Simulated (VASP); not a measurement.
# Rb (Fd-3m) in VASP: further runs

Rb is run at these levels: LDA; tasks: single point, relaxation of cell and atoms.

All numbers are computed with VASP 6.6.1; they aren't measurements. Logs are shortened: lines on timing, memory, paths and dates and some standing lists are left out, and cuts for length are marked.

## 1. The cell of the first run

It takes space group Fd-3m (No. 227, cubic). The conventional cell has a = 9.710 Å, b = 9.710 Å, c = 9.710 Å, α = 90.00°, β = 90.00°, γ = 90.00°. Within 5.5 Å of Rb (site symmetry -43m) lie 4 Rb at 4.20 Å.

This isn't the form of Rb at room conditions, which is bcc.

## 2. Single point, LDA

Input file INCAR:

```
SYSTEM = Rb
ALGO     = Normal         ! electronic algorithm
EDIFF    = 1E-6           ! SCF threshold, eV
ENCUT    = 500            ! plane-wave cutoff, eV
GGA_COMPAT= .FALSE.      
ISIF     = 2              ! what is computed and relaxed
ISMEAR   = -1             ! smearing method
LASPH    = .TRUE.         ! aspherical terms in the spheres
LCHARG   = .FALSE.        ! write CHGCAR
LREAL    = .FALSE.        ! projectors in reciprocal space
LWAVE    = .FALSE.        ! write WAVECAR
NBANDS   = 16             ! bands
NELM     = 120            ! most SCF steps
PREC     = Accurate       ! precision mode
SIGMA    = 0.05           ! smearing width, eV
```

Input file KPOINTS:

```
k-points
0
G
  4 4 4
  0 0 0
```

Input file POSCAR:

```
Rb
1.0
    0.0000000000      4.8550000000      4.8550000000
    4.8550000000      0.0000000000      4.8550000000
    4.8550000000      4.8550000000      0.0000000000
Rb
2
Direct
    1.0000000000      1.0000000000      1.0000000000
    0.2500000000      0.2500000000      0.2500000000
```

Potentials or basis: VASP PAW LDA potentials, release 64 (Rb_sv).

The run is started by

```console
$ cat potpaw_LDA.64/Rb_sv/POTCAR > POTCAR
$ mpirun -np 1 vasp_std > vasp.out
```

OUTCAR:

```text
SYSTEM = Rb
   EDIFF = 1E-6
   ENCUT = 500
   ISIF = 2
   ISMEAR = -1
   LASPH = .TRUE.
   LREAL = .FALSE.
   NELM = 120
   PREC = Accurate

 ion  position               nearest neighbor table
   1  0.000  0.000  0.000-   2 4.20   2 4.20   2 4.20   2 4.20
   2  0.250  0.250  0.250-   1 4.20   1 4.20   1 4.20   1 4.20

  LATTYP: Found a face centered cubic cell.
 ALAT       =     9.7100000000

  Lattice vectors:

 A1 = (   0.0000000000,   4.8550000000,   4.8550000000)
 A2 = (   4.8550000000,   0.0000000000,   4.8550000000)
 A3 = (   4.8550000000,   4.8550000000,   0.0000000000)

Analysis of symmetry for initial positions (statically):
=====================================================================
 Subroutine PRICEL returns:
 Original cell was already a primitive cell.

 Routine SETGRP: Setting up the symmetry group for a
 face centered cubic supercell.

 Subroutine GETGRP returns: Found 48 space group operations
 (whereof 24 operations were pure point group operations)
 out of a pool of 48 trial point group operations.

The static configuration has the point symmetry T_d .
 The point group associated with its full space group is O_h .

Analysis of symmetry for dynamics (positions and initial velocities):
=====================================================================
 Subroutine PRICEL returns:
 Original cell was already a primitive cell.

 Routine SETGRP: Setting up the symmetry group for a
 face centered cubic supercell.

 Subroutine GETGRP returns: Found 48 space group operations
 (whereof 24 operations were pure point group operations)
 out of a pool of 48 trial point group operations.

The dynamic configuration has the point symmetry T_d .
 The point group associated with its full space group is O_h .

 Subroutine INISYM returns: Found 48 space group operations
 (whereof 24 operations are pure point group operations),
 and found     1 'primitive' translations

----------------------------------------------------------------------------------------

                                     Primitive cell

  volume of cell :     228.8747

  direct lattice vectors                    reciprocal lattice vectors
     0.000000000  4.855000000  4.855000000    -0.102986612  0.102986612  0.102986612
     4.855000000  0.000000000  4.855000000     0.102986612 -0.102986612  0.102986612
     4.855000000  4.855000000  0.000000000     0.102986612  0.102986612 -0.102986612

  length of vectors
     6.866006845  6.866006845  6.866006845     0.178378044  0.178378044  0.178378044

  position of ions in fractional coordinates (direct lattice)
     0.000000000  0.000000000  0.000000000
     0.250000000  0.250000000  0.250000000

  ion indices of the primitive-cell ions
   primitive index   ion index
                 1           1
                 2           2

----------------------------------------------------------------------------------------

 KPOINTS: k-points

Automatic generation of k-mesh.
 Grid dimensions read from file:
 generate k-points for:    4    4    4

 Generating k-lattice:

  Cartesian coordinates                     Fractional coordinates (reciprocal lattice)
    -0.025746653  0.025746653  0.025746653     0.250000000  0.000000000  0.000000000
     0.025746653 -0.025746653  0.025746653     0.000000000  0.250000000  0.000000000
     0.025746653  0.025746653 -0.025746653     0.000000000  0.000000000  0.250000000

  Length of vectors
     0.044594511  0.044594511  0.044594511

  Shift w.r.t. Gamma in fractional coordinates (k-lattice)
     0.000000000  0.000000000  0.000000000

 Subroutine IBZKPT returns following result:
 ===========================================

 Found      8 irreducible k-points:

 Following reciprocal coordinates:
            Coordinates               Weight
  0.000000  0.000000  0.000000      1.000000
  0.250000  0.000000  0.000000      8.000000
  0.500000  0.000000  0.000000      4.000000
  0.250000  0.250000  0.000000      6.000000
  0.500000  0.250000  0.000000     24.000000
 -0.250000  0.250000  0.000000     12.000000
  0.500000  0.500000  0.000000      3.000000
 -0.250000  0.500000  0.250000      6.000000
   k-points           NKPTS =      8   k-points in BZ     NKDIM =      8   number of bands    NBANDS=     16
   number of dos      NEDOS =    301   number of ions     NIONS =      2
   total plane-waves  NPLWV = 125000
   dimension x,y,z NGX =    50 NGY =   50 NGZ =   50
   dimension x,y,z NGXF=   100 NGYF=  100 NGZF=  100
   ions per type =               2
   NGX,Y,Z   is equivalent  to a cutoff of  12.11, 12.11, 12.11 a.u.
   NGXF,Y,Z  is equivalent  to a cutoff of  24.21, 24.21, 24.21 a.u.
 SYSTEM =  Rb
   PREC   = accura    normal or accurate (medium, high low for compatibility)
   ISTART =      0    job   : 0-new  1-cont  2-samecut
   ICHARG =      2    charge: 1-file 2-atom 10-const
   ISPIN  =      1    spin polarized calculation?
   LNONCOLLINEAR =      F non collinear calculations
   LSORBIT =      F    spin-orbit coupling
   LASPH  =      T    aspherical Exc in radial PAW
   ENCUT  =  500.0 eV  36.75 Ry    6.06 a.u.  12.52 12.52 12.52*2*pi/ulx,y,z
   NELM   =    120;   NELMIN=  2; NELMDL= -5     # of ELM steps
   EDIFF  = 0.1E-05   stopping-criterion for ELM
   LREAL  =      F    real-space projection
   EDIFFG = 0.1E-04   stopping-criterion for IOM
   NSW    =      0    number of steps for IOM
   IBRION =     -1    ionic relax: 0-MD 1-quasi-New 2-CG
   NFREE  =      0    steps in history (QN), initial steepest desc. (CG)
   ISIF   =      2    stress and relaxation
   ISYM   =      2    0-nonsym 1-usesym 2-fastsym
   POTIM  = 0.5000    time-step for ionic-motion
   TEBEG  =    0.0;   TEEND  =   0.0 temperature during run
   PSTRESS=    0.0 pullay stress
   NELECT =      18.0000    total number of electrons
   NUPDOWN=      -1.0000    fix difference up-down
   EMIN   =  10.00;   EMAX   =-10.00  energy-range for DOS
   EFERMI =   0.00;   METHOD = LEGACY
   ISMEAR =    -1;   SIGMA  =   0.05  broadening in eV -4-tet -1-fermi 0-gaus
   EFERMI_NEDOS =   21; number of points for ismear=-14 and -15
   IALGO  =     38    algorithm
   IMIX   =      4    mixing-type and parameters
     AMIX     =   0.40;   BMIX     =  1.00
     AMIX_MAG =   1.60;   BMIX_MAG =  1.00
  volume/ion in A,a.u.               =     114.44       772.26
  Fermi-wavevector in a.u.,A,eV,Ry     =   0.701401  1.325456  6.693570  0.491963
  Thomas-Fermi vector in A             =   1.785818
   LORBIT       =      0    0 simple, 1 ext, 2 COOP (PROOUT), +10 PAW based schemes
   GGA     = CA    functional components
   LHFCALC =     F    Hartree Fock is set to
   AEXX    =    0.0000 exact exchange contribution
   IVDW    =     0    specifies the selected vdW correction
   LEPSILON=     F    determine dielectric tensor
   LRPA    =     F    only Hartree local field effects (RPA)
 non-spin polarized calculation
  energy-cutoff  :      500.00
  volume of cell :      228.87
 maximum number of plane-waves:      5836
   NGX = 25   NGY = 25   NGZ = 25

 number of electron      18.0000000 magnetization

 Free energy of the ion-electron system (eV)
  ---------------------------------------------------
  ext. energy  EPLUGINS =         0.00000000
  ---------------------------------------------------
  free energy    TOTEN  =        -1.56775024 eV

  energy without entropy =       -1.55415396  energy(sigma->0) =       -1.56095210

 E-fermi :  -0.4830     XC(G=0):  -5.0264

 val. band max:       -0.5385914046   @ k =   0.5000   0.5000   0.0000
 cond. band min:      -0.3614156559   @ k =  -0.2500   0.5000   0.2500
 fundamental gap:      0.1771757487
 Fermi energy:        -0.4829552534

 k-point     1 :       0.0000    0.0000    0.0000
  band No.  band energies     occupation
      1     -29.7822      2.00000
      2     -29.7523      2.00000
      3     -13.9882      2.00000
      4     -13.9882      2.00000
      5     -13.9882      2.00000
      6     -13.8459      2.00000
[... 8 lines left out ...]
     15       1.9161      0.00000
     16       1.9161      0.00000

 k-point     2 :       0.2500    0.0000    0.0000
  band No.  band energies     occupation
      1     -29.7791      2.00000
      2     -29.7555      2.00000
      3     -13.9964      2.00000
      4     -13.9964      2.00000
      5     -13.9872      2.00000
      6     -13.8490      2.00000
[... 8 lines left out ...]
     15       1.8386      0.00000
     16       2.0877      0.00000

 k-point     3 :       0.5000    0.0000    0.0000
  band No.  band energies     occupation
      1     -29.7748      2.00000
      2     -29.7598      2.00000
      3     -14.0039      2.00000
      4     -14.0039      2.00000
      5     -13.9864      2.00000
      6     -13.8519      2.00000
[... 8 lines left out ...]
     15       1.9192      0.00000
     16       2.3495      0.00000

 k-point     4 :       0.2500    0.2500    0.0000
  band No.  band energies     occupation
      1     -29.7779      2.00000
      2     -29.7567      2.00000
      3     -14.0054      2.00000
      4     -14.0054      2.00000
      5     -13.9685      2.00000
      6     -13.8682      2.00000
[... 8 lines left out ...]
     15       1.9477      0.00000
     16       2.2041      0.00000

 k-point     5 :       0.5000    0.2500    0.0000
  band No.  band energies     occupation
      1     -29.7726      2.00000
      2     -29.7620      2.00000
      3     -14.0183      2.00000
      4     -14.0121      2.00000
      5     -13.9530      2.00000
      6     -13.8848      2.00000
[... 8 lines left out ...]
     15       2.0337      0.00000
     16       2.4645      0.00000

 k-point     6 :      -0.2500    0.2500    0.0000
  band No.  band energies     occupation
      1     -29.7748      2.00000
      2     -29.7598      2.00000
      3     -14.0167      2.00000
      4     -14.0039      2.00000
      5     -13.9661      2.00000
      6     -13.8710      2.00000
[... 8 lines left out ...]
     15       2.0244      0.00000
     16       2.2115      0.00000

 k-point     7 :       0.5000    0.5000    0.0000
  band No.  band energies     occupation
      1     -29.7673      2.00000
      2     -29.7673      2.00000
      3     -14.0198      2.00000
      4     -14.0198      2.00000
      5     -13.9197      2.00000
      6     -13.9197      2.00000
[... 8 lines left out ...]
     15       2.3557      0.00000
     16       2.3557      0.00000

 k-point     8 :      -0.2500    0.5000    0.2500
  band No.  band energies     occupation
      1     -29.7673      2.00000
      2     -29.7673      2.00000
      3     -14.0202      2.00000
      4     -14.0202      2.00000
      5     -13.9190      2.00000
      6     -13.9190      2.00000
[... 8 lines left out ...]
     15       2.0147      0.00000
     16       2.0147      0.00000

------------------------ aborting loop because EDIFF is reached ----------------------------------------

  FORCE on cell =-STRESS in cart. coord.  units (eV):
  Direction    XX          YY          ZZ          XY          YZ          ZX
  --------------------------------------------------------------------------------------
  -------------------------------------------------------------------------------------
  Total        0.0109789      0.0109789      0.0109789     -0.0000000      0.0000000     -0.0000000
  in kB        0.0768549      0.0768549      0.0768549     -0.0000000      0.0000000     -0.0000000
  external PRESSURE =       0.0768549 kB  Pullay stress =       0.0000000 kB

 VOLUME and BASIS-vectors are now :
 -----------------------------------------------------------------------------
  energy-cutoff  :      500.00
  volume of cell :      228.87
      direct lattice vectors                 reciprocal lattice vectors
     0.000000000  4.855000000  4.855000000    -0.102986612  0.102986612  0.102986612
     4.855000000  0.000000000  4.855000000     0.102986612 -0.102986612  0.102986612
     4.855000000  4.855000000  0.000000000     0.102986612  0.102986612 -0.102986612

 POSITION                                       TOTAL-FORCE (eV/Angst)
 -----------------------------------------------------------------------------------
      0.00000      0.00000      0.00000        -0.000000      0.000000     -0.000000
      2.42750      2.42750      2.42750         0.000000      0.000000      0.000000
 -----------------------------------------------------------------------------------
    total drift:                               -0.000000      0.000000      0.000000

  FREE ENERGIE OF THE ION-ELECTRON SYSTEM (eV)
  ---------------------------------------------------
  free  energy   TOTEN  =        -1.5677502387 eV

  energy  without entropy=       -1.5541539629  energy(sigma->0) =       -1.56095210
```

Wall time 32 s (1 thread of Intel Xeon 8481C, shared host); peak memory 0.26 GiB.

What came out:

```
Free energy            : -1.5678 eV
Pressure               : 0.0 GPa
Band gap on the k mesh : zero (bands 9 and 10 overlap by 0.21 eV)
```

Levels at points of the mesh, in eV from the Fermi level:
```tsv
k point	band 7	band 8	band 9	band 10	band 11	band 12
(0.00, 0.00, 0.00)	-13.36	-13.36	-1.84	2.03	2.03	2.03
(0.50, 0.00, 0.00)	-13.35	-13.35	-0.77	-0.09	1.67	1.67
(0.50, 0.50, 0.00)	-13.33	-13.33	-0.06	-0.06	0.98	0.98
```

## 3. Relaxation of cell and atoms, LDA

Input file INCAR:

```
ALGO     = Normal         # electronic algorithm
EDIFF    = 1E-7           # SCF threshold, eV
EDIFFG   = -0.02          # ionic threshold
ENCUT    = 500            # plane-wave cutoff, eV
GGA      = CA             # functional
GGA_COMPAT= F            
IBRION   = 2              # ionic algorithm
ISIF     = 3              # what is computed and relaxed
ISMEAR   = -1             # smearing method
LASPH    = T              # aspherical terms in the spheres
LCHARG   = F              # write CHGCAR
LREAL    = F              # projectors in reciprocal space
LWAVE    = F              # write WAVECAR
NELM     = 120            # most SCF steps
NELMIN   = 4            
NSW      = 60             # ionic steps
PREC     = Accurate       # precision mode
SIGMA    = 0.05           # smearing width, eV
```

Input file KPOINTS:

```
k-points
0
Gamma
  4 4 4
```

POSCAR is that of step 2.

Potentials or basis: VASP PAW LDA potentials, release 64 (Rb_sv).

The run is started by

```console
$ cat potpaw_LDA.64/Rb_sv/POTCAR > POTCAR
$ mpirun -np 1 vasp_std > vasp.out
```

Run time: 18 s. Hardware: 1 thread of Intel Xeon 8481C, shared host; peak memory 0.25 GiB.

The run converged. Its results:

```
Free energy             : -1.5678 eV
Pressure after relaxing : 0.0 GPa
Band gap on the k mesh  : zero (bands 9 and 10 overlap by 0.21 eV)
```

Final structure:
```yaml
crystal:
  lattice:
    - [0.00000, 4.85500, 4.85500]
    - [4.85500, 0.00000, 4.85500]
    - [4.85500, 4.85500, 0.00000]
  atoms:
    - { symbol: Rb, position: [0.00000, 0.00000, 0.00000] }
    - { symbol: Rb, position: [0.25000, 0.25000, 0.25000] }
```

Levels at points of the mesh, in eV from the Fermi level:
| k point | band 7 | band 8 | band 9 | band 10 | band 11 | band 12 |
| --- | --- | --- | --- | --- | --- | --- |
| (0.00, 0.00, 0.00) | -13.36 | -13.36 | -1.84 | 2.03 | 2.03 | 2.03 |
| (0.50, 0.00, 0.00) | -13.35 | -13.35 | -0.77 | -0.09 | 1.67 | 1.67 |
| (0.50, 0.50, 0.00) | -13.33 | -13.33 | -0.06 | -0.06 | 0.98 | 0.98 |

Caveat: the relaxation stopped at its first step, so nothing moved.

The gap in the log of VASP goes by the Fermi energy; the results here count the filled bands.